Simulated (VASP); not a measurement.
## MoH6: single point with PBE

The system is MoH6.

```
H Mo
1.0
     6.77132    0.00000    0.00000
     0.00000    2.75375    1.68484
     0.00000   -2.75375    1.68484
H Mo
6 1
Direct
  0.26688 0.85300 0.85300
  0.73312 0.85300 0.85300
  0.00000 0.63434 0.31462
  0.00000 0.31462 0.63434
  0.26645 0.10467 0.10467
  0.73355 0.10467 0.10467
  0.00000 0.97792 0.97792
```

The cell was generated, and may not be a known phase.

```
Program             : VASP 6.6.1
Task                : single point
Functional          : PBE
Potentials or basis : VASP PAW PBE potentials, release 64 (H, Mo_sv)
Cutoff              : 520 eV
k mesh              : 2 × 4 × 4
Occupations         : gaussian, width 0.15 eV
Spin                : no spin polarisation
```

```
Pressure               : -0.3 GPa
Largest force          : 0.035 eV/Å
Band gap on the k mesh : zero (bands 10 and 11 overlap by 0.31 eV)
```

Forces in eV/Å, atoms in the order of the input:
```
H   -0.009  0.000  0.034
H    0.009  0.000  0.034
H    0.000  0.007  0.004
H    0.000 -0.007  0.004
H   -0.005  0.000 -0.035
H    0.005  0.000 -0.035
Mo   0.000  0.000 -0.007
```

Stress tensor (GPa, compression positive):
```
-0.26  0.00  0.00
 0.00 -0.34  0.00
 0.00  0.00 -0.43
```

Levels at points of the mesh, in eV from the Fermi level:
```tsv
k point	band 8	band 9	band 10	band 11	band 12	band 13
(0.00, 0.00, 0.00)	-1.59	-1.04	-0.13	0.68	0.94	1.32
(0.50, 0.00, 0.00)	-1.59	-1.04	-0.14	0.68	0.94	3.28
(0.00, 0.50, 0.00)	-5.35	-3.04	0.02	1.41	1.73	2.13
(0.50, 0.50, 0.00)	-5.34	-3.12	0.01	1.42	2.47	2.76
(0.00, 0.50, 0.50)	-4.53	-2.25	-0.82	1.74	2.10	4.00
(0.50, 0.50, 0.50)	-4.52	-2.29	-0.84	1.74	2.49	4.95
```

It took 18 s on 1 thread of Intel Xeon 8481C, on a shared host, peak memory 0.17 GiB.

Caveat: the k points lie up to 0.55 Å⁻¹ apart.
